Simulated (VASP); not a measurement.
# GaH (F-43m) in VASP: relaxation of cell and atoms with PBE

Aim: the relaxation of cell and atoms of GaH with PBE.

All numbers are computed with VASP 6.6.1; they aren't measurements. Logs are shortened: lines on timing, memory, paths and dates and some standing lists are left out, and cuts for length are marked.

## (1) The cell of the first run

Symmetry: F-43m, No. 216, cubic system. Conventional cell: a = 4.452 Å, b = 4.452 Å, c = 4.452 Å, α = 90.00°, β = 90.00°, γ = 90.00°. Ga (site symmetry -43m) has 4 H at 1.93 Å within 2.6 Å. H (site symmetry -43m) has 4 Ga at 1.93 Å within 2.6 Å.

The cell was generated, and may not be a known phase.

## (2) Relaxation of cell and atoms, PBE

INCAR reads:

```
PREC     = Accurate       # precision mode
ENCUT    = 500            # plane-wave cutoff, eV
EDIFF    = 1E-7           # SCF threshold, eV
ISMEAR   = 0              # smearing method
SIGMA    = 0.15           # smearing width, eV
LREAL    = False          # projectors in reciprocal space
LASPH    = True           # aspherical terms in the spheres
NELM     = 120            # most SCF steps
ALGO     = Normal         # electronic algorithm
ISIF     = 3              # what is computed and relaxed
LWAVE    = False          # write WAVECAR
LCHARG   = False          # write CHGCAR
GGA      = PE             # functional
IBRION   = 2              # ionic algorithm
NSW      = 36             # ionic steps
EDIFFG   = -0.08          # ionic threshold
GGA_COMPAT= False        
NELMIN   = 4
```

KPOINTS reads:

```
regular mesh
0
Gamma
  5 5 5
```

POSCAR reads:

```
GaH
1.0
    0.0000000000      2.2259177300      2.2259177300
    2.2259177300      0.0000000000      2.2259177300
    2.2259177300      2.2259177300      0.0000000000
Ga H
1 1
Direct
    0.2500000000      0.2500000000      0.2500000000
    0.0000000000      0.0000000000      0.0000000000
```

Potentials or basis: VASP PAW PBE potentials, release 64 (Ga_d, H).

The run is started by

```bash
$ cat potpaw_PBE.64/Ga_d/POTCAR potpaw_PBE.64/H/POTCAR > POTCAR
$ mpirun -np 1 vasp_std > vasp.out
```

OUTCAR:

```text
PREC = Accurate
   ENCUT = 500
   EDIFF = 1E-7
   ISMEAR = 0
   LREAL = False
   LASPH = True
   NELM = 120
   ISIF = 3
   GGA = PE
   IBRION = 2
   NSW = 36
   EDIFFG = -0.08
   NELMIN = 4

 ion  position               nearest neighbor table
   1  0.250  0.250  0.250-
   2  0.000  0.000  0.000-

  LATTYP: Found a face centered cubic cell.
 ALAT       =     4.4518354600

  Lattice vectors:

 A1 = (   0.0000000000,   2.2259177300,   2.2259177300)
 A2 = (   2.2259177300,   0.0000000000,   2.2259177300)
 A3 = (   2.2259177300,   2.2259177300,   0.0000000000)

Analysis of symmetry for initial positions (statically):
=====================================================================
 Subroutine PRICEL returns:
 Original cell was already a primitive cell.

 Routine SETGRP: Setting up the symmetry group for a
 face centered cubic supercell.

 Subroutine GETGRP returns: Found 24 space group operations
 (whereof 24 operations were pure point group operations)
 out of a pool of 48 trial point group operations.

The static configuration has the point symmetry T_d .

Analysis of symmetry for dynamics (positions and initial velocities):
=====================================================================
 Subroutine PRICEL returns:
 Original cell was already a primitive cell.

 Routine SETGRP: Setting up the symmetry group for a
 face centered cubic supercell.

 Subroutine GETGRP returns: Found 24 space group operations
 (whereof 24 operations were pure point group operations)
 out of a pool of 48 trial point group operations.

The dynamic configuration has the point symmetry T_d .

 Subroutine INISYM returns: Found 24 space group operations
 (whereof 24 operations are pure point group operations),
 and found     1 'primitive' translations

----------------------------------------------------------------------------------------

                                     Primitive cell

  volume of cell :      22.0576

  direct lattice vectors                    reciprocal lattice vectors
     0.000000000  2.225917730  2.225917730    -0.224626451  0.224626451  0.224626451
     2.225917730  0.000000000  2.225917730     0.224626451 -0.224626451  0.224626451
     2.225917730  2.225917730  0.000000000     0.224626451  0.224626451 -0.224626451

  length of vectors
     3.147923042  3.147923042  3.147923042     0.389064426  0.389064426  0.389064426

  position of ions in fractional coordinates (direct lattice)
     0.250000000  0.250000000  0.250000000
     0.000000000  0.000000000  0.000000000

  ion indices of the primitive-cell ions
   primitive index   ion index
                 1           1
                 2           2

----------------------------------------------------------------------------------------

 KPOINTS: regular mesh

Automatic generation of k-mesh.
 Grid dimensions read from file:
 generate k-points for:    5    5    5

 Generating k-lattice:

  Cartesian coordinates                     Fractional coordinates (reciprocal lattice)
    -0.044925290  0.044925290  0.044925290     0.200000000  0.000000000  0.000000000
     0.044925290 -0.044925290  0.044925290     0.000000000  0.200000000  0.000000000
     0.044925290  0.044925290 -0.044925290     0.000000000  0.000000000  0.200000000

  Length of vectors
     0.077812885  0.077812885  0.077812885

  Shift w.r.t. Gamma in fractional coordinates (k-lattice)
     0.000000000  0.000000000  0.000000000

 Subroutine IBZKPT returns following result:
 ===========================================

 Found     10 irreducible k-points:

 Following reciprocal coordinates:
            Coordinates               Weight
  0.000000  0.000000  0.000000      1.000000
  0.200000  0.000000  0.000000      8.000000
  0.400000  0.000000  0.000000      8.000000
  0.200000  0.200000  0.000000      6.000000
  0.400000  0.200000  0.000000     24.000000
 -0.400000  0.200000  0.000000     24.000000
 -0.200000  0.200000  0.000000     12.000000
  0.400000  0.400000  0.000000      6.000000
 -0.400000  0.400000  0.000000     12.000000
 -0.400000  0.400000  0.200000     24.000000
   k-points           NKPTS =     10   k-points in BZ     NKDIM =     10   number of bands    NBANDS=     11
   number of dos      NEDOS =    301   number of ions     NIONS =      2
   total plane-waves  NPLWV =  13824
   dimension x,y,z NGX =    24 NGY =   24 NGZ =   24
   dimension x,y,z NGXF=    48 NGYF=   48 NGZF=   48
   ions per type =               1   1
   NGX,Y,Z   is equivalent  to a cutoff of  12.67, 12.67, 12.67 a.u.
   NGXF,Y,Z  is equivalent  to a cutoff of  25.35, 25.35, 25.35 a.u.
 SYSTEM =  unknown system
   PREC   = accura    normal or accurate (medium, high low for compatibility)
   ISTART =      0    job   : 0-new  1-cont  2-samecut
   ICHARG =      2    charge: 1-file 2-atom 10-const
   ISPIN  =      1    spin polarized calculation?
   LNONCOLLINEAR =      F non collinear calculations
   LSORBIT =      F    spin-orbit coupling
   LASPH  =      T    aspherical Exc in radial PAW
   ENCUT  =  500.0 eV  36.75 Ry    6.06 a.u.   5.74  5.74  5.74*2*pi/ulx,y,z
   NELM   =    120;   NELMIN=  4; NELMDL= -5     # of ELM steps
   EDIFF  = 0.1E-06   stopping-criterion for ELM
   LREAL  =      F    real-space projection
   EDIFFG = -.8E-01   stopping-criterion for IOM
   NSW    =     36    number of steps for IOM
   IBRION =      2    ionic relax: 0-MD 1-quasi-New 2-CG
   NFREE  =      1    steps in history (QN), initial steepest desc. (CG)
   ISIF   =      3    stress and relaxation
   ISYM   =      2    0-nonsym 1-usesym 2-fastsym
   POTIM  = 0.5000    time-step for ionic-motion
   TEBEG  =    0.0;   TEEND  =   0.0 temperature during run
   PSTRESS=    0.0 pullay stress
   NELECT =      14.0000    total number of electrons
   NUPDOWN=      -1.0000    fix difference up-down
   EMIN   =  10.00;   EMAX   =-10.00  energy-range for DOS
   EFERMI =   0.00;   METHOD = LEGACY
   ISMEAR =     0;   SIGMA  =   0.15  broadening in eV -4-tet -1-fermi 0-gaus
   EFERMI_NEDOS =   21; number of points for ismear=-14 and -15
   IALGO  =     38    algorithm
   IMIX   =      4    mixing-type and parameters
     AMIX     =   0.40;   BMIX     =  1.00
     AMIX_MAG =   1.60;   BMIX_MAG =  1.00
  volume/ion in A,a.u.               =      11.03        74.43
  Fermi-wavevector in a.u.,A,eV,Ry     =   1.406906  2.658667 26.931159  1.979384
  Thomas-Fermi vector in A             =   2.529219
   LORBIT       =      0    0 simple, 1 ext, 2 COOP (PROOUT), +10 PAW based schemes
   GGA     = PE    functional components
   LHFCALC =     F    Hartree Fock is set to
   AEXX    =    0.0000 exact exchange contribution
   IVDW    =     0    specifies the selected vdW correction
   LEPSILON=     F    determine dielectric tensor
   LRPA    =     F    only Hartree local field effects (RPA)
 conjugate gradient relaxation of ions
 non-spin polarized calculation
 Gauss-broadening in eV      SIGMA  =   0.15
  energy-cutoff  :      500.00
  volume of cell :       22.06
 maximum number of plane-waves:       568
   NGX = 11   NGY = 11   NGZ = 11

--------------------------------------- Ionic step        1  -------------------------------------------

 number of electron      14.0000013 magnetization

 Free energy of the ion-electron system (eV)
  ---------------------------------------------------
  ext. energy  EPLUGINS =         0.00000000
  ---------------------------------------------------
  free energy    TOTEN  =        -5.26940302 eV

  energy without entropy =       -5.25217307  energy(sigma->0) =       -5.26078804

------------------------ aborting loop because EDIFF is reached ----------------------------------------

  FORCE on cell =-STRESS in cart. coord.  units (eV):
  Direction    XX          YY          ZZ          XY          YZ          ZX
  --------------------------------------------------------------------------------------
  -------------------------------------------------------------------------------------
  Total        1.1239879      1.1239879      1.1239879      0.0000000      0.0000000      0.0000000
  in kB       81.6422384     81.6422384     81.6422384      0.0000000      0.0000000      0.0000000
  external PRESSURE =      81.6422384 kB  Pullay stress =       0.0000000 kB

 VOLUME and BASIS-vectors are now :
 -----------------------------------------------------------------------------
  energy-cutoff  :      500.00
  volume of cell :       22.06
      direct lattice vectors                 reciprocal lattice vectors
     0.000000000  2.225917730  2.225917730    -0.224626451  0.224626451  0.224626451
     2.225917730  0.000000000  2.225917730     0.224626451 -0.224626451  0.224626451
     2.225917730  2.225917730  0.000000000     0.224626451  0.224626451 -0.224626451
[... 367 lines left out ...]
 POSITION                                       TOTAL-FORCE (eV/Angst)
 -----------------------------------------------------------------------------------
      1.18536      1.18536      1.18536        -0.000000     -0.000000     -0.000000
      0.00000      0.00000      0.00000         0.000000      0.000000      0.000000
 -----------------------------------------------------------------------------------
    total drift:                               -0.000000     -0.000000     -0.000000

  FREE ENERGIE OF THE ION-ELECTRON SYSTEM (eV)
  ---------------------------------------------------
  free  energy   TOTEN  =        -5.3404204367 eV

  energy  without entropy=       -5.3142605935  energy(sigma->0) =       -5.32734052

--------------------------------------- Ionic step        4  -------------------------------------------

 number of electron      14.0000016 magnetization

 Free energy of the ion-electron system (eV)
  ---------------------------------------------------
  ext. energy  EPLUGINS =         0.00000000
  ---------------------------------------------------
  free energy    TOTEN  =        -5.34456724 eV

  energy without entropy =       -5.31941935  energy(sigma->0) =       -5.33199329

 E-fermi :   3.8304     XC(G=0): -10.1015

 val. band max:        3.6235704405   @ k =  -0.4000   0.4000   0.0000
 cond. band min:       3.8482634196   @ k =  -0.4000   0.4000   0.2000
 fundamental gap:      0.2246929790
 Fermi energy:         3.8303753573

 k-point     1 :       0.0000    0.0000    0.0000
  band No.  band energies     occupation
      1     -10.9967      2.00000
      2     -10.9967      2.00000
      3     -10.9967      2.00000
      4     -10.9270      2.00000
      5     -10.9270      2.00000
      6      -7.1760      2.00000
      7       8.4543      0.00000
      8      12.4658      0.00000
      9      12.4658      0.00000
     10      12.4658      0.00000
     11      15.8750      0.00000
[... 146 lines left out ...]
 POSITION                                       TOTAL-FORCE (eV/Angst)
 -----------------------------------------------------------------------------------
      1.17209      1.17209      1.17209        -0.000000     -0.000000     -0.000000
      0.00000      0.00000      0.00000         0.000000      0.000000      0.000000
 -----------------------------------------------------------------------------------
    total drift:                               -0.000000     -0.000000     -0.000000

  FREE ENERGIE OF THE ION-ELECTRON SYSTEM (eV)
  ---------------------------------------------------
  free  energy   TOTEN  =        -5.3445672400 eV

  energy  without entropy=       -5.3194193474  energy(sigma->0) =       -5.33199329

 reached required accuracy - stopping structural energy minimisation
```

Wall time 21 s (1 thread of Intel Xeon 8259CL, shared host); peak memory 0.14 GiB.

Results:

```yaml
Free_energy: -5.3446 eV
Relaxed_volume: 12.88 Å³/atom
Relaxed_cell: a = 3.315 Å, b = 3.315 Å, c = 3.315 Å, α = 60.00°, β = 60.00°, γ = 60.00°
Space_group_after_relaxing_to_0.1_Å: F-43m (No. 216)
Energy_gained_by_relaxing: 37.6 meV/atom
Ionic_steps: 4
Pressure_after_relaxing: -0.3 GPa
Band_gap_on_the_k_mesh: zero (bands 7 and 8 overlap by 4.83 eV)
```

Step by step:
```
step  energy change (eV)  largest force (eV/Å)  pressure (GPa)  volume (Å³)
   1              0.0000                0.0000            8.16        22.06
   2             -0.0614                0.0000            2.94        23.90
   3             -0.0710                0.0000           -1.21        26.65
   4             -0.0752                0.0000           -0.28        25.76
```

Final structure:
```xyz
2
Lattice="0.0000 2.3442 2.3442 2.3442 0.0000 2.3442 2.3442 2.3442 0.0000" Properties=species:S:1:pos:R:3 pbc="T T T"
Ga    1.1721    1.1721    1.1721
H     0.0000    0.0000    0.0000
```

Caveat: the k points lie up to 0.46 Å⁻¹ apart in the final cell, too coarse for converged energies and pressures of a metal; the volume moved by over 15 % at a fixed basis, so the end points are rough.

The gap in the log of VASP goes by the Fermi energy; the results here count the filled bands.